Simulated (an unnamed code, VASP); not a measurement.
## One calculation of LiB4O2, two programs

```
Li B O
1.0
    -2.17814    2.17814    3.23397
     2.17814   -2.17814    3.23397
     2.17814    2.17814   -3.23397
Li B O
1 4 2
Direct
  0.00000 0.00000 0.00000
  0.50000 0.00000 0.50000
  0.00000 0.50000 0.50000
  0.75000 0.25000 0.50000
  0.25000 0.75000 0.50000
  0.27804 0.27804 0.00000
  0.72196 0.72196 0.00000
```

Alike in both runs: task relaxation of cell and atoms; functional PBE; k mesh 12 × 12 × 12; occupations gaussian, width 0.1 eV; no spin polarisation.

|  | VASP | unnamed code |
| --- | --- | --- |
| version | VASP 6.6.1 | unnamed code |
| potentials or method | VASP PAW PBE potentials, release 64 (Li_sv, B, O) | scalar-relativistic, plane waves, PAW |
| plane-wave cutoff (eV) | 600 | 420 |
| valence electrons in the cell | 27 | 27 |

|  | VASP | unnamed code | unnamed code less VASP |
| --- | --- | --- | --- |
| gap on the k mesh at the Fermi level, each at its own relaxed structure (eV) | none | none | - |
| relaxed volume (Å³/atom) | 8.79 | 8.83 | +0.032 |
| relaxed length of the cell vector where the two differ most in proportion (Å) | 4.469 | 4.473 | +0.0042 |

A gap of «none» marks a metal or a gap that the smearing closes.

Noted on VASP's run: the cutoff is under 1.25 times that of the potentials, so the pressure is a little rough.

Run times:

- unnamed code: 40 s of wall time on 1 thread of an Intel Xeon 6975P-C (Granite Rapids), started by `dft run input.yaml --threads 1 --pin off --max-ram 2560MiB --backend cpu --events-out ev --progress --plain --runs-dir out`.

Each run was timed once on a shared host, so it is rough. The unnamed code's time covers its whole relaxation, of 7 steps. The unnamed code was a development build. These times show the scale of the cost.
